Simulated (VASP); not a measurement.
# WS2 in VASP: a series of runs

The runs below take WS2 through vibrations by perturbation theory, with LDA.

Program: VASP 6.6.1. These are calculated values, not measurements. Logs are shortened: lines on timing, memory, paths and dates and some standing lists are left out, and cuts for length are marked.

**1. The cell of the first run**

The cell holds a sheet with vacuum, 3 atoms: a = 3.125 Å, b = 3.125 Å, c = 21.140 Å, α = 90.00°, β = 90.00°, γ = 120.00°.

**2. Vibrations by perturbation theory, LDA**

Input file INCAR:

```
PREC = Accurate
ENCUT = 520
EDIFF = 1E-8
ISMEAR = 0
SIGMA = 0.01
LREAL = False
LASPH = True
NELM = 80
ALGO = Normal
ISIF = 2
LWAVE = False
LCHARG = False
IBRION = 8
NSW = 1
LEPSILON = True
```

Input file KPOINTS:

```
regular mesh
0
Gamma
  12 12 1
```

Input file POSCAR:

```
WS2
1.0
    3.1253827114      0.0000000000      0.0000000000
   -1.5626913557      2.7066608247      0.0000000000
    0.0000000000      0.0000000000     21.1400000000
S W
2 1
Direct
    0.0000000000      0.0000000000      0.4261824974
    0.0000000000      0.0000000000      0.5738175026
    0.3333333333      0.6666666667      0.5000000000
```

Potentials or basis: VASP PAW LDA potentials, release 64 (S, W_sv).

The run is started by

```sh
$ cat potpaw_LDA.64/S/POTCAR potpaw_LDA.64/W_sv/POTCAR > POTCAR
$ mpirun -np 1 vasp_std > vasp.out
```

OUTCAR:

```text
PREC = Accurate
   ENCUT = 520
   EDIFF = 1E-8
   ISMEAR = 0
   LREAL = False
   LASPH = True
   NELM = 80
   ISIF = 2
   IBRION = 8
   NSW = 1
   LEPSILON = True

 ion  position               nearest neighbor table
   1  0.000  0.000  0.426-   3 2.39   3 2.39   3 2.39
   2  0.000  0.000  0.574-   3 2.39   3 2.39   3 2.39
   3  0.333  0.667  0.500-   1 2.39   2 2.39   1 2.39   2 2.39   1 2.39   2 2.39

  LATTYP: Found a hexagonal cell.
 ALAT       =     3.1253827114
 C/A-ratio  =     6.7639716323

  Lattice vectors:

 A1 = (   3.1253827114,   0.0000000000,   0.0000000000)
 A2 = (  -1.5626913557,   2.7066608247,   0.0000000000)
 A3 = (   0.0000000000,   0.0000000000,  21.1400000000)

Analysis of symmetry for initial positions (statically):
=====================================================================
 Subroutine PRICEL returns:
 Original cell was already a primitive cell.

 Routine SETGRP: Setting up the symmetry group for a
 hexagonal supercell.

 Subroutine GETGRP returns: Found 12 space group operations
 (whereof 12 operations were pure point group operations)
 out of a pool of 24 trial point group operations.

The static configuration has the point symmetry D_3h.

Analysis of symmetry for dynamics (positions and initial velocities):
=====================================================================
 Subroutine PRICEL returns:
 Original cell was already a primitive cell.

 Routine SETGRP: Setting up the symmetry group for a
 hexagonal supercell.

 Subroutine GETGRP returns: Found 12 space group operations
 (whereof 12 operations were pure point group operations)
 out of a pool of 24 trial point group operations.

The dynamic configuration has the point symmetry D_3h.

 Subroutine INISYM returns: Found 12 space group operations
 (whereof 12 operations are pure point group operations),
 and found     1 'primitive' translations

----------------------------------------------------------------------------------------

                                     Primitive cell

  volume of cell :     178.8307

  direct lattice vectors                    reciprocal lattice vectors
     3.125382711  0.000000000  0.000000000     0.319960815  0.184729463  0.000000000
    -1.562691356  2.706660825  0.000000000     0.000000000  0.369458926  0.000000000
     0.000000000  0.000000000 21.140000000     0.000000000  0.000000000  0.047303690

  length of vectors
     3.125382711  3.125382711 21.140000000     0.369458926  0.369458926  0.047303690

  position of ions in fractional coordinates (direct lattice)
     0.000000000  0.000000000  0.426182497
     0.000000000  0.000000000  0.573817503
     0.333333333  0.666666667  0.500000000

  ion indices of the primitive-cell ions
   primitive index   ion index
                 1           1
                 2           2
                 3           3

----------------------------------------------------------------------------------------

 KPOINTS: regular mesh

Automatic generation of k-mesh.
 Grid dimensions read from file:
 generate k-points for:   12   12    1

 Generating k-lattice:

  Cartesian coordinates                     Fractional coordinates (reciprocal lattice)
     0.026663401  0.015394122  0.000000000     0.083333333 -0.000000000  0.000000000
     0.000000000  0.030788244  0.000000000     0.000000000  0.083333333  0.000000000
     0.000000000  0.000000000  0.047303690     0.000000000  0.000000000  1.000000000

  Length of vectors
     0.030788244  0.030788244  0.047303690

  Shift w.r.t. Gamma in fractional coordinates (k-lattice)
     0.000000000  0.000000000  0.000000000

 Subroutine IBZKPT returns following result:
 ===========================================
[... 494 lines left out ...]
 -----------------------------------------------------------------------------------
    total drift:                                0.000000     -0.000000     -0.000000

  FREE ENERGIE OF THE ION-ELECTRON SYSTEM (eV)
  ---------------------------------------------------
  free  energy   TOTEN  =       -26.1522752991 eV

  energy  without entropy=      -26.1522752991  energy(sigma->0) =      -26.15227530

 HEAD OF MICROSCOPIC STATIC DIELECTRIC TENSOR (INDEPENDENT PARTICLE, excluding Hartree and local field effects)
 ------------------------------------------------------
           4.884285    -0.000000    -0.000000
           0.000000     4.884285     0.000000
           0.000000     0.000000     3.085166
 ------------------------------------------------------

 Free energy of the ion-electron system (eV)
  ---------------------------------------------------
  ---------------------------------------------------
  free energy    TOTEN  =        -1.88371896 eV

  energy without entropy =       -1.88371896

------------------------ aborting loop because EDIFF is reached ----------------------------------------

--------------------------------------- Ionic step        2  -------------------------------------------

------------------------ aborting loop because EDIFF is reached ----------------------------------------

--------------------------------------- Ionic step        3  -------------------------------------------

------------------------ aborting loop because EDIFF is reached ----------------------------------------

 PIEZOELECTRIC TENSOR FIELD DIRECTION 3  (e Angst)
 -----------------------------------------------------------------------------
     0.00000  0.00000  0.00000           ( -0.00000  0.00000  0.00000)
    -0.00000  0.00000  0.00000           (  0.00000 -0.00000  0.00000)
     0.00000 -0.00000 -0.00000           (  0.00000  0.00000 -0.00000)

 PIEZOELECTRIC TENSOR FIELD DIRECTION 3  (C/m^2)
 -----------------------------------------------------------------------------
     0.00000  0.00000  0.00000
    -0.00000  0.00000  0.00000
     0.00000 -0.00000 -0.00000

[... ionic steps 4 to 9 ...]

--------------------------------------- Ionic step       10  -------------------------------------------

------------------------ aborting loop because EDIFF is reached ----------------------------------------

[... ionic steps 11 to 11 ...]

--------------------------------------- Ionic step       12  -------------------------------------------

 Free energy of the ion-electron system (eV)
  ---------------------------------------------------
  ---------------------------------------------------
  free energy    TOTEN  =        -0.45333348 eV

  energy without entropy =       -0.45333348

------------------------ aborting loop because EDIFF is reached ----------------------------------------

 INTERNAL STRAIN TENSOR  FOR ION    3  DIRECTION 3   (eV/Angst):
 -----------------------------------------------------------------------------
     0.00005  0.00000 -0.00000
     0.00000  0.00005  0.00000
     0.00000 -0.00000  0.00006

 MACROSCOPIC STATIC DIELECTRIC TENSOR (including local field effects in DFT)
 ------------------------------------------------------
           4.648663    -0.000000     0.000000
          -0.000000     4.648663     0.000000
           0.000000     0.000000     1.319715
 ------------------------------------------------------

 PIEZOELECTRIC TENSOR (including local field effects)  for field in x, y, z        (e  Angst)
          XX          YY          ZZ          XY          YZ          ZX
  --------------------------------------------------------------------------------
  x     0.00000     0.00000     0.00000    -1.21298     0.00000     0.00000
  y    -1.21298     1.21298     0.00000     0.00000     0.00000     0.00000
  z     0.00000     0.00000     0.00000     0.00000     0.00000     0.00000

 PIEZOELECTRIC TENSOR (including local field effects)  for field in x, y, z        (C/m^2)
          XX          YY          ZZ          XY          YZ          ZX
  --------------------------------------------------------------------------------
  x     0.00000     0.00000     0.00000    -0.10867     0.00000     0.00000
  y    -0.10867     0.10867     0.00000     0.00000     0.00000     0.00000
  z     0.00000     0.00000     0.00000     0.00000     0.00000     0.00000

 BORN EFFECTIVE CHARGES (including local field effects) (in |e|, cummulative output)
 ---------------------------------------------------------------------------------
 ion    1
    1     0.34332     0.00000     0.00000
    2     0.00000     0.34332     0.00000
    3     0.00000     0.00000     0.05246
 ion    2
    1     0.34332     0.00000     0.00000
    2     0.00000     0.34332     0.00000
    3    -0.00000    -0.00000     0.05246
 ion    3
    1    -0.68663     0.00000     0.00000
    2     0.00000    -0.68663     0.00000
    3     0.00000     0.00000    -0.10492

 INTERNAL STRAIN TENSOR FOR ION    3 for displacements in x,y,z  (eV/Angst):
          X           Y           Z          XY          YZ          ZX
  --------------------------------------------------------------------------------
  x     0.00000    -0.00000     0.00000     6.94008     0.00000     0.00000
  y     6.94008    -6.94008     0.00000     0.00000     0.00000     0.00000
  z     0.00000     0.00000     0.00000     0.00000     0.00000     0.00000

 SECOND DERIVATIVES (NOT SYMMETRIZED)
 ------------------------------------
               1X          1Y          1Z          2X          2Y          2Z          3X          3Y          3Z
  1X   -10.998841    0.000000    0.000000   -0.402338    0.000000    0.000000   11.401179   -0.000000    0.000000
  1Y     0.000000  -10.998841    0.000000    0.000000   -0.402338   -0.000000    0.000000   11.401179    0.000000
  1Z     0.000000   -0.000000  -19.082393    0.000000    0.000000    1.877441    0.000000   -0.000000   17.204952
  2X    -0.402338    0.000000   -0.000000  -10.998841    0.000000    0.000000   11.401179    0.000000    0.000000
  2Y    -0.000000   -0.402338   -0.000000    0.000000  -10.998841    0.000000   -0.000000   11.401179    0.000000
  2Z     0.000000   -0.000000    1.877441   -0.000000    0.000000  -19.082393   -0.000000   -0.000000   17.204952
  3X    11.400311   -0.000000    0.000000   11.400311   -0.000000    0.000000  -22.800622    0.000000    0.000000
  3Y     0.000000   11.400311    0.000000    0.000000   11.400311    0.000000   -0.000000  -22.800622    0.000000
  3Z     0.000000    0.000000   17.200159   -0.000000    0.000000   17.200159    0.000000   -0.000000  -34.400319

 Eigenvectors and eigenvalues of the dynamical matrix
 ----------------------------------------------------

   1 f  =   13.298960 THz    83.559830 2PiTHz  443.605558 cm-1    55.000055 meV
             X         Y         Z           dx          dy          dz
      0.000000  0.000000  9.009498     0.000000   -0.000000   -0.608867
      0.000000  0.000000 12.130502     0.000000   -0.000000   -0.608867
     -0.000000  1.804441 10.570000     0.000000    0.000000    0.508490
[... 43 lines left out ...]
   9 f/i=    0.000811 THz     0.005096 2PiTHz    0.027054 cm-1     0.003354 meV
             X         Y         Z           dx          dy          dz
      0.000000  0.000000  9.009498     0.000000    0.000000    0.359557
      0.000000  0.000000 12.130502     0.000000    0.000000    0.359557
     -0.000000  1.804441 10.570000     0.000000    0.000000    0.861068

--------------------------------------------------------------------------------------------------------

 MACROSCOPIC STATIC DIELECTRIC TENSOR IONIC CONTRIBUTION
 ------------------------------------------------------
           0.020923    -0.000000     0.000000
          -0.000000     0.020923    -0.000000
           0.000000    -0.000000     0.000324
 ------------------------------------------------------

 ELASTIC MODULI CONTR FROM IONIC RELAXATION (kBar)
 Direction    XX          YY          ZZ          XY          YZ          ZX
 --------------------------------------------------------------------------------
 XX        -148.4923   -108.5560   -342.6753     -0.0000      0.0000     -0.0000
 YY        -108.5560   -148.4923   -342.6753     -0.0000      0.0000     -0.0000
 ZZ        -342.6753   -342.6753   -913.6518     -0.0000      0.0000     -0.0000
 XY          -0.0000     -0.0000     -0.0000    -19.9682      0.0000      0.0000
 YZ           0.0000      0.0000      0.0000      0.0000   -481.4440      0.0000
 ZX          -0.0000     -0.0000     -0.0000      0.0000      0.0000   -405.8634
 --------------------------------------------------------------------------------

 PIEZOELECTRIC TENSOR IONIC CONTR  for field in x, y, z        (C/m^2)
          XX          YY          ZZ          XY          YZ          ZX
  --------------------------------------------------------------------------------
  x    -0.00000    -0.00000    -0.00000    -0.01923     0.00000     0.00000
  y    -0.01923     0.01923     0.00000     0.00000     0.00000    -0.00000
  z     0.00000    -0.00000     0.00000    -0.00000     0.00000    -0.00000
```

It took 42 min on 1 thread of Oxide Virtual Turin-like, shared host; peak memory 0.67 GiB.

Results:

```
Electronic dielectric tensor (diagonal)                 : 4.65, 4.65, 1.32
Born charges (mean of the diagonal)                     : S +0.25; W -0.49 e
Highest phonon frequency at Γ, LO-TO splitting left out : 444 cm⁻¹
```

Phonon frequencies in cm⁻¹ (negative: imaginary):
```
              q point                    frequencies
(0.000, 0.000, 0.000)  0 0 0 300 300 361 361 422 444
```

Electronic dielectric tensor:
```
4.65 0.00 0.00
0.00 4.65 0.00
0.00 0.00 1.32
```

Born effective charge tensors (e):
atom 1, S
```
0.34 0.00 0.00
0.00 0.34 0.00
0.00 0.00 0.05
```
atom 2, S
```
0.34 0.00 0.00
0.00 0.34 0.00
0.00 0.00 0.05
```
atom 3, W
```
-0.69  0.00  0.00
 0.00 -0.69  0.00
 0.00  0.00 -0.10
```

Caveat: spin-orbit coupling is left out, which moves the levels of the heavy elements.

**3. Vibrations by perturbation theory, LDA**

Input file INCAR:

```
ALGO = Normal
EDIFF = 1E-8
ENCUT = 520
GGA = CA
IBRION = 8
ISIF = 2
ISMEAR = 0
LASPH = T
LCHARG = F
LREAL = F
LWAVE = F
NBANDS = 20
NELM = 60
NSW = 1
PREC = Accurate
SIGMA = 0.01
```

Input file KPOINTS:

```
k-points
0
Gamma
  12 12 1
```

POSCAR is that of step 2.

Potentials or basis: VASP PAW LDA potentials, release 64 (S, W_sv).

The run is started by

```sh
$ cat potpaw_LDA.64/S/POTCAR potpaw_LDA.64/W_sv/POTCAR > POTCAR
$ mpirun -np 1 vasp_std > vasp.out
```

OUTCAR:

```text
EDIFF = 1E-8
   ENCUT = 520
   GGA = CA
   IBRION = 8
   ISIF = 2
   ISMEAR = 0
   LASPH = T
   LREAL = F
   NELM = 60
   NSW = 1
   PREC = Accurate

 ion  position               nearest neighbor table
   1  0.000  0.000  0.426-   3 2.39   3 2.39   3 2.39
   2  0.000  0.000  0.574-   3 2.39   3 2.39   3 2.39
   3  0.333  0.667  0.500-   1 2.39   2 2.39   1 2.39   2 2.39   1 2.39   2 2.39

  LATTYP: Found a hexagonal cell.
 ALAT       =     3.1253827114
 C/A-ratio  =     6.7639716323

[... 697 lines left out ...]
  3X    11.400278    0.000000    0.000000   11.400278    0.000000    0.000000  -22.800556    0.000000    0.000000
  3Y     0.000000   11.400278    0.000000    0.000000   11.400278    0.000000    0.000000  -22.800556    0.000000
  3Z     0.000000    0.000000   17.199791    0.000000    0.000000   17.199791    0.000000   -0.000000  -34.399583

 Eigenvectors and eigenvalues of the dynamical matrix
 ----------------------------------------------------

   1 f  =   13.298681 THz    83.558074 2PiTHz  443.596234 cm-1    54.998899 meV
             X         Y         Z           dx          dy          dz
      0.000000  0.000000  9.009498    -0.000000   -0.000000    0.608865
      0.000000  0.000000 12.130502    -0.000000   -0.000000    0.608865
     -0.000000  1.804441 10.570000    -0.000000    0.000000   -0.508495
[... 43 lines left out ...]
   9 f/i=    0.000730 THz     0.004587 2PiTHz    0.024350 cm-1     0.003019 meV
             X         Y         Z           dx          dy          dz
      0.000000  0.000000  9.009498     0.000000   -0.000000    0.359560
      0.000000  0.000000 12.130502     0.000000   -0.000000    0.359560
     -0.000000  1.804441 10.570000     0.000000   -0.000000    0.861065

--------------------------------------------------------------------------------------------------------

 ELASTIC MODULI CONTR FROM IONIC RELAXATION (kBar)
 Direction    XX          YY          ZZ          XY          YZ          ZX
 --------------------------------------------------------------------------------
 XX        -148.5781   -108.6416   -342.8473      0.0000     -0.0000     -0.0000
 YY        -108.6416   -148.5781   -342.8473      0.0000     -0.0000     -0.0000
 ZZ        -342.8473   -342.8473   -913.9597      0.0000     -0.0000     -0.0000
 XY           0.0000      0.0000      0.0000    -19.9683     -0.0000      0.0000
 YZ          -0.0000     -0.0000     -0.0000     -0.0000   -481.4384      0.0000
 ZX          -0.0000     -0.0000     -0.0000      0.0000      0.0000   -405.8623
 --------------------------------------------------------------------------------
```

stdout:

```text
POSCAR found type information on POSCAR S W
 POSCAR found :  2 types and       3 ions
 scaLAPACK will be used
 LDA part: xc-table for (Slater(with rela. corr.)+CA(PZ))
 , standard interpolation
 POSCAR, INCAR and KPOINTS ok, starting setup
 FFT: planning ... GRIDC
 FFT: planning ... GRID_SOFT
 FFT: planning ... GRID
 WAVECAR not read
 entering main loop
 Linear response reoptimize wavefunctions to high precision
 Linear response DOF=           4
 Linear response progress:
 first order change of Fermi-energy   0.47981E-04
 force on displaced ion       1 direction 1 : -10.999   0.001   0.000
 Linear response progress:
 first order change of Fermi-energy   0.11184E+00
 force on displaced ion       1 direction 3 :  -0.000   0.000 -19.080
 Linear response progress:
 first order change of Fermi-energy   0.42171E-04
 force on displaced ion       3 direction 1 : -22.801   0.002   0.000
 Linear response progress:
 first order change of Fermi-energy  -0.34215E-06
 force on displaced ion       3 direction 3 :   0.000  -0.000 -34.400
 Linear response finished
```

It took 25 min on 1 thread of Oxide Virtual Turin-like, shared host; peak memory 0.66 GiB.

What came out:

```yaml
Highest_phonon_frequency_at_Γ_LO-TO_splitting_left_out: 444 cm⁻¹
```

Phonon frequencies in cm⁻¹ (negative: imaginary):
| q point | frequencies |
| --- | --- |
| (0.000, 0.000, 0.000) | 0 0 0 300 300 361 361 422 444 |

Caveat: spin-orbit coupling is left out, which moves the levels of the heavy elements.
